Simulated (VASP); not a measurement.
Here is a VASP 6.6.1 calculation.

INCAR

```
SYSTEM = Tb4S
PREC = Accurate
ENCUT = 500
EDIFF = 1E-6
ISMEAR = 0
SIGMA = 0.1
LREAL = .FALSE.
LASPH = .TRUE.
NELM = 200
ALGO = Normal
ISIF = 2
LWAVE = .FALSE.
LCHARG = .FALSE.
GGA = PE
NBANDS = 29
GGA_COMPAT = .FALSE.
LMAXMIX = 6
```

The input KPOINTS:

```
Automatic mesh
0
G
  4 4 4
  0 0 0
```

File POSCAR:

```
Tb4S
1.0
    4.9740943900      0.0000000000      0.0000000000
    0.0000000000      4.9740943900      0.0000000000
    0.0000000000      0.0000000000      4.9740943900
Tb S
4 1
Direct
    0.5000000000      0.0000000000      0.0000000000
    0.0000000000      0.5000000000      0.0000000000
    0.0000000000      0.0000000000      0.5000000000
    0.5000000000      0.5000000000      0.5000000000
    0.0000000000      0.0000000000      0.0000000000
```

Potentials or basis: VASP PAW PBE potentials, release 64 (Tb_3, S), 4f in core.

Command:

```console
$ cat potpaw_PBE.64/Tb_3/POTCAR potpaw_PBE.64/S/POTCAR > POTCAR
$ mpirun -np 1 vasp_std > vasp.out
```

Problem. What does it give for the band gap on the k mesh?

Solution. Zero (bands 21 and 22 overlap by 2.88 eV).

Problem. Estimate the pressure.

Solution. 17.2 GPa.

Caveat: the cell stands under pressure; spin-orbit coupling is left out, which moves the levels of the heavy elements; the 4f electrons are frozen in the core, so they carry no moment and show no levels; the run has no spin polarisation. Spin polarisation is off, so any magnetic state and its effect on volume and gap are missing.

Time and hardware: the PBE single point behind this (5 atoms in its input) took 13 s (wall time) on one MPI rank of Intel Xeon 6975P-C (Granite Rapids). The host was shared with other jobs, which can slow a run.
